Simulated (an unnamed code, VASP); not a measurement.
**MgO: VASP beside the unnamed code**

```
Mg O
1.0
     3.42790    0.00000    0.00000
    -1.71395    2.96865    0.00000
     0.00000    0.00000    4.32407
Mg O
2 2
Direct
  0.66667 0.33333 0.75000
  0.33333 0.66667 0.25000
  0.66667 0.33333 0.25000
  0.33333 0.66667 0.75000
```

Alike in both runs: task single point; functional r2SCAN; k mesh 12 × 12 × 6; occupations gaussian, width 0.05 eV; no spin polarisation.

```csv
,VASP,unnamed code
version,VASP 6.6.1,unnamed code
potentials or method,"VASP PAW PBE potentials, release 64 (Mg, O)","scalar-relativistic, plane waves, PAW"
plane-wave cutoff (eV),520,500
valence electrons in the cell,16,32
```

VASP gave:

* gap on the k mesh at the Fermi level (eV): 4.03
* least direct gap on the mesh (eV): 4.03
* pressure (GPa): -0.4
* traceless stress, the component that is largest in VASP (GPa): -5.76

Task: What did the unnamed code give for the same quantities?

Result: gap on the k mesh at the Fermi level (eV): 4.05; least direct gap on the mesh (eV): 4.05; pressure (GPa): 0.4; traceless stress, the component that is largest in VASP (GPa): -5.58.

VASP's potentials were made for PBE, not for r2SCAN. The functional is the same, so the differences come from potentials, cutoffs and numerics. VASP's potentials hold 16 valence electrons a cell and the unnamed code's 32, so a difference there can come from the potentials and not from the codes.

Run times:

- unnamed code: 7.1 s of wall time on 1 thread of an Arm Neoverse V2, started by `dft run input.yaml --threads 1 --pin off --max-ram 2560MiB --backend cpu --events-out ev --progress --plain --runs-dir out`.

Each run was timed once on a host shared with other jobs, which can slow it. A run may also have computed things that aren't shown. The unnamed code was a development build. These times show the scale of the cost.
